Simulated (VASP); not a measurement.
Runs of VASP 6.6.1 on Br. The structure is that of space group Fm-3m (No. 225), or close to it. The cells are those of the table. 

```csv
task,cell,cutoff (eV),gap on the mesh (eV),pressure (GPa)
single point,"a = 3.340 Å, angles 60.0°, 1 atom",520,none,0.0
relaxation of cell and atoms,"relaxed from a = 2.506 Å, angles 60.0°, 1 atom",600,none,0.0
electric field gradients,"a = 3.340 Å, angles 60.0°, 1 atom",520,none,0.0
single point,"a = 3.312 Å, angles 60.0°, 1 atom",520,none,0.7
electric field gradients,"a = 3.283 Å, angles 60.0°, 1 atom",520,none,(a)
```

Alike in all rows: level PBE; potentials or basis VASP PAW PBE potentials, release 64 (Br); no spin polarisation; k mesh 16 × 16 × 16; smearing fermi-dirac 0.03 eV.

Q: Fill in the values left out.

A: (a) 1.6.

Caveats: an odd number of electrons without spin polarisation forces a metal; a magnetic or distorted state may lie lower.

A k mesh can miss the band edges, and the runs leave out spin-orbit coupling on Br.

A gap of «none» marks levels without a gap at the run's occupations.

Cost: 5 timed runs behind this took 11 to 70 s of wall time each (median 18 s), on one MPI rank of Intel Xeon Platinum 8488C (Sapphire Rapids). For example: PBE single point (2 runs), 18 s each; PBE cell relaxation, 70 s. The times give a sense of scale, and aren't a controlled comparison. The hosts were shared with other jobs.
